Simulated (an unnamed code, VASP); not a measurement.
## Two plane-wave programs on MgO

File POSCAR:

```
MgO
1.0
   -0.6646201162      1.8277053197      1.8277053197
    1.8277053197     -0.6646201162      1.8277053197
    1.8277053197      1.8277053197     -0.6646201162
Mg O
1 1
Direct
    0.0000000000      0.0000000000      0.0000000000
    0.5000000000      0.5000000000      0.5000000000
```

Contents of INCAR.step1:

```
  ALGO = Normal
  EDIFF = 1E-5
  ENCUT = 920
  GGA = PE
  GGA_COMPAT = False
  ISMEAR = 0
  LASPH = True
  LCHARG = False
  LREAL = False
  LWAVE = True
  NBANDS = 15
  NELM = 120
  PREC = Accurate
  SIGMA = 0.05
```

INCAR.step2

```
  ALGO = Normal
  EDIFF = 1E-6
  ENCUT = 920
  GGA_COMPAT = False
  ISIF = 2
  ISMEAR = 0
  ISTART = 1
  LASPH = True
  LCHARG = True
  LELF = True
  LMIXTAU = True
  LREAL = False
  LVHAR = True
  LWAVE = False
  METAGGA = R2SCAN
  NBANDS = 15
  NELM = 120
  PREC = Accurate
  SIGMA = 0.05
```

Contents of KPOINTS:

```
k-points
0
Gamma
  10 10 10
```

Input for the unnamed code:

```yaml
crystal:
  lattice:
    - [-0.6646201162, 1.8277053197, 1.8277053197]
    - [1.8277053197, -0.6646201162, 1.8277053197]
    - [1.8277053197, 1.8277053197, -0.6646201162]
  atoms:
    - { symbol: Mg, position: [0.0, 0.0, 0.0] }
    - { symbol: O, position: [0.5, 0.5, 0.5] }
basis:
  ecutwfc: 500
kpoints:
  mp_grid: { grid: [10, 10, 10] }
hamiltonian:
  xc: r2scan
scf:
  occupations: { method: gaussian, width: 0.05 }
output:
  forces: true
  stress: true
  eigenvalues: true
```

Alike in both runs: task single point; functional r2SCAN; k mesh 10 × 10 × 10; occupations gaussian, width 0.05 eV; no spin polarisation.

|  | VASP | unnamed code |
| --- | --- | --- |
| version | VASP 6.6.1 | unnamed code |
| potentials or method | VASP PAW PBE potentials, release 64 (Mg_sv, O) | scalar-relativistic, plane waves, PAW |
| plane-wave cutoff (eV) | 920 | 500 |
| valence electrons in the cell | 16 | 16 |

VASP gave:

```
gap on the k mesh at the Fermi level (eV)                     : 3.61
least direct gap on the mesh (eV)                             : 3.79
pressure (GPa)                                                : -2.0
traceless stress, the component that is largest in VASP (GPa) : 9.61
```

Task: Which values does the unnamed code return?

Result: gap on the k mesh at the Fermi level (eV): 3.58; least direct gap on the mesh (eV): 3.77; pressure (GPa): -2.5; traceless stress, the component that is largest in VASP (GPa): 9.74.

VASP's potentials were made for PBE, not for r2SCAN. With one functional, cell and mesh, what is left measures potentials, basis and numerics.

Time and hardware:

- unnamed code: 3.4 s of wall time on 1 thread of an Arm Neoverse V1, started by `dft run input.yaml --threads 1 --pin off --max-ram 2560MiB --backend cpu --events-out ev --progress --plain --runs-dir out`.

Each time is that of a single run on a host shared with other jobs, which can slow it. A time includes anything else that the run computed. The unnamed code was a development build. These times show the scale of the cost.
